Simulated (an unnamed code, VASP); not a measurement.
CdI2 in VASP and in the unnamed code

The input INCAR:

```
  ALGO = Normal
  EDIFF = 1E-6
  ENCUT = 500
  GGA = PS
  GGA_COMPAT = False
  ISIF = 2
  ISMEAR = -1
  LASPH = True
  LCHARG = False
  LREAL = False
  LWAVE = False
  NBANDS = 20
  NELM = 120
  PREC = Accurate
  SIGMA = 0.05
```

The input KPOINTS:

```
k-points
0
Gamma
  7 7 4
```

Contents of POSCAR:

```
CdI2
1.0
    4.2998485098      0.0000000000      0.0000000000
   -2.1499242549      3.7237780420      0.0000000000
    0.0000000000      0.0000000000      6.9492603508
I Cd
2 1
Direct
    0.6666666667      0.3333333333      0.7508000000
    0.3333333333      0.6666666667      0.2492000000
    0.0000000000      0.0000000000      0.0000000000
```

File input.yaml:

```yaml
crystal:
  lattice:
    - [4.2998485098, 0.0, 0.0]
    - [-2.1499242549, 3.723778042, 0.0]
    - [0.0, 0.0, 6.9492603508]
  atoms:
    - { symbol: I, position: [0.6666666667, 0.3333333333, 0.7508] }
    - { symbol: I, position: [0.3333333333, 0.6666666667, 0.2492] }
    - { symbol: Cd, position: [0.0, 0.0, 0.0] }
kpoints:
  mp_grid: { grid: [7, 7, 4] }
scf:
  occupations: { method: fermi_dirac, width: 0.05 }
hamiltonian:
  xc: pbesol
  pseudopotentials: { kind: all_electron, lapw: { basis_error: 0.001 } }
output:
  forces: true
  stress: true
  eigenvalues: true
```

Change from the starting cell: volume scaled by 1.04.

Alike in both runs: task single point; functional PBEsol; k mesh 7 × 7 × 4; occupations fermi-dirac, width 0.05 eV; no spin polarisation.

|  | VASP | unnamed code |
| --- | --- | --- |
| version | VASP 6.6.1 | unnamed code |
| potentials or method | VASP PAW PBE potentials, release 64 (I, Cd), cutoff 500 eV | all-electron LAPW, scalar-relativistic |

```csv
,VASP,unnamed code,unnamed code less VASP
gap on the k mesh at the Fermi level (eV),2.24,2.25,+0.009
least direct gap on the mesh (eV),2.36,2.37,+0.016
pressure (GPa),-1.5,-1.6,-0.10
"traceless stress, the component that is largest in VASP (GPa)",0.14,0.15,+0.009
rms of the force components (eV/Å),0.128,0.138,+0.0100
```

VASP's potentials were made for PBE, not for PBEsol. Atom by atom the forces differ by 0.010 eV/Å (rms over components). The unnamed code ran all-electron here, and VASP with PAW potentials.

Spin-orbit coupling is off throughout.

Cost of the runs:

- unnamed code: 10 s of wall time on 2 threads of an Arm Neoverse V1, started by `dft run input.yaml --threads 2 --pin off --max-ram 8192MiB --backend cpu --events-out ev --progress --plain --runs-dir out`.

Each time is that of a single run on a host shared with other jobs, which can slow it. A time includes anything else that the run computed. The unnamed code was a development build. These times show the scale of the cost.
